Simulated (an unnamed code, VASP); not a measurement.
One calculation of Si2P3, two programs

INCAR

```
PREC = Accurate ; ENCUT = 600
EDIFF = 1E-6 ; ISMEAR = 0
SIGMA = 0.1 ; LREAL = F
LASPH = T ; NELM = 60
ALGO = Normal ; ISIF = 3
LWAVE = F ; LCHARG = F
GGA = PE ; IBRION = 2
NSW = 90 ; EDIFFG = -0.04
```

Contents of KPOINTS:

```
Automatic mesh
0
Gamma
  6 6 6
```

File POSCAR:

```
Si2P3
1.0
   -2.2843957700      2.2843957700      4.4211023700
    2.2843957700     -2.2843957700      4.4211023700
    2.2843957700      2.2843957700     -4.4211023700
Si P
2 3
Direct
    0.2136204200      0.2136204200      0.0000000000
    0.7863795800      0.7863795800      0.0000000000
    0.7500000000      0.2500000000      0.5000000000
    0.2500000000      0.7500000000      0.5000000000
    0.0000000000      0.0000000000      0.0000000000
```

Input for the unnamed code:

```yaml
crystal:
  lattice:
    - [-2.28439577, 2.28439577, 4.42110237]
    - [2.28439577, -2.28439577, 4.42110237]
    - [2.28439577, 2.28439577, -4.42110237]
  atoms:
    - { symbol: Si, position: [0.21362042, 0.21362042, 0.0] }
    - { symbol: Si, position: [0.78637958, 0.78637958, 0.0] }
    - { symbol: P, position: [0.75, 0.25, 0.5] }
    - { symbol: P, position: [0.25, 0.75, 0.5] }
    - { symbol: P, position: [0.0, 0.0, 0.0] }
basis:
  ecutwfc: 420
kpoints:
  mp_grid: { grid: [6, 6, 6] }
hamiltonian:
  xc: pbe
scf:
  occupations: { method: gaussian, width: 0.1 }
  lower_state_search: "off"
output:
  forces: true
  stress: true
  eigenvalues: true
relax:
  adjacent_minimum: "off"
  f_tol: 0.04
  max_steps: 70
  cell: { stress_tol: 0.4 }
```

Alike in both runs: task relaxation of cell and atoms; functional PBE; k mesh 6 × 6 × 6; occupations gaussian, width 0.1 eV; no spin polarisation.

```csv
,VASP,unnamed code
version,VASP 6.6.1,unnamed code
potentials or method,"VASP PAW PBE potentials, release 64 (Si, P), cutoff 600 eV","scalar-relativistic, plane waves, PAW"
valence electrons in the cell,23,23
```

|  | VASP | unnamed code | unnamed code less VASP |
| --- | --- | --- | --- |
| gap on the k mesh at the Fermi level, each at its own relaxed structure (eV) | none | none | - |
| relaxed volume (Å³/atom) | 22.92 | 22.95 | +0.030 |
| relaxed cell length with the largest relative difference (Å) | 6.293 | 6.291 | -0.0019 |

A gap of «none» marks a metal or a gap that the smearing closes.

Noted on VASP's run: the volume moved by over 15 %.

Cost of the runs:

|  | unnamed code | VASP |
| --- | --- | --- |
| wall time | 36 s | not given |
| run on | 1 thread | 1 core |
| processor | Arm Neoverse V2 | Intel Xeon 6975P-C (Granite Rapids) |
| launch command | `dft run input.yaml --threads 1 --pin off --max-ram 2560MiB --backend cpu --events-out ev --progress --plain --runs-dir out` | `mpirun -np 1 vasp_std > vasp.out` |

Each time is that of a single run on a host shared with other jobs, which can slow it. The unnamed code's time covers its whole relaxation, of 10 steps. The unnamed code was a development build.
